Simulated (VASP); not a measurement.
Here is a VASP 6.6.1 calculation.

The input INCAR:

```
PREC     = Accurate       # precision mode
ENCUT    = 600            # plane-wave cutoff, eV
EDIFF    = 1E-6           # SCF threshold, eV
ISMEAR   = 0              # smearing method
SIGMA    = 0.05           # smearing width, eV
LREAL    = F              # projectors in reciprocal space
LASPH    = T              # aspherical terms in the spheres
NELM     = 200            # most SCF steps
ALGO     = Normal         # electronic algorithm
ISIF     = 2              # what is computed and relaxed
LWAVE    = F              # write WAVECAR
LCHARG   = F              # write CHGCAR
LNONCOLLINEAR= T              # non-collinear magnetism
MAGMOM   = 0 0 3.24 0 0 3.24 0 0 0.2 0 0 0.2 # initial moments
LORBIT   = 11             # projections on sites
I_CONSTRAINED_M= 2            
LAMBDA   = 10           
M_CONSTR = 1.732 1.732 1.732 1.732 1.732 1.732 0 0 0 0 0 0
RWIGS    = 1.32 0.66    
ISYM     = -1           
AMIX     = 0.2          
BMIX     = 1E-4         
AMIX_MAG = 0.8          
BMIX_MAG = 1E-4         
LMAXMIX  = 4              # l up to which the mixer works
LDAU     = T              # DFT+U
LDAUTYPE = 1            
LDAUL    = 2 -1           # shell
LDAUU    = 8 0            # U, eV
LDAUJ    = 0.7 0        
LDAUPRINT= 1            
GGA      = CA             # functional
NBANDS   = 42             # bands
GGA_COMPAT= F            
KPAR     = 4
```

The input KPOINTS:

```
regular mesh
0
Gamma
  6 6 4
```

The input POSCAR:

```
FeO
1.0
    3.3652081000      0.0000000000      0.0000000000
   -1.6826040500      2.9143557000      0.0000000000
    0.0000000000      0.0000000000      5.5114339000
Fe O
2 2
Direct
    0.6666666667      0.3333333333      0.0000000000
    0.3333333333      0.6666666667      0.5000000000
    0.6666666667      0.3333333333      0.6252000000
    0.3333333333      0.6666666667      0.1252000000
```

Potentials or basis: VASP PAW LDA potentials, release 64 (Fe, O).

Run with:

```sh
$ cat potpaw_LDA.64/Fe/POTCAR potpaw_LDA.64/O/POTCAR > POTCAR
$ mpirun -np 4 vasp_ncl > vasp.out
```

(1) Estimate the largest force.

(2) Predict the band gap on the k mesh.

Results:

(1) 0.152 eV/Å.

(2) zero (bands 28 and 29 overlap by 0.44 eV).

Caveat: moments held by a penalty.

The LDA+U single point behind this (4 atoms in its input) needed 36 min of wall time on 4 MPI ranks of Intel Xeon Platinum 8259CL (Skylake/Cascade Lake). The host was shared, so the time is rough.
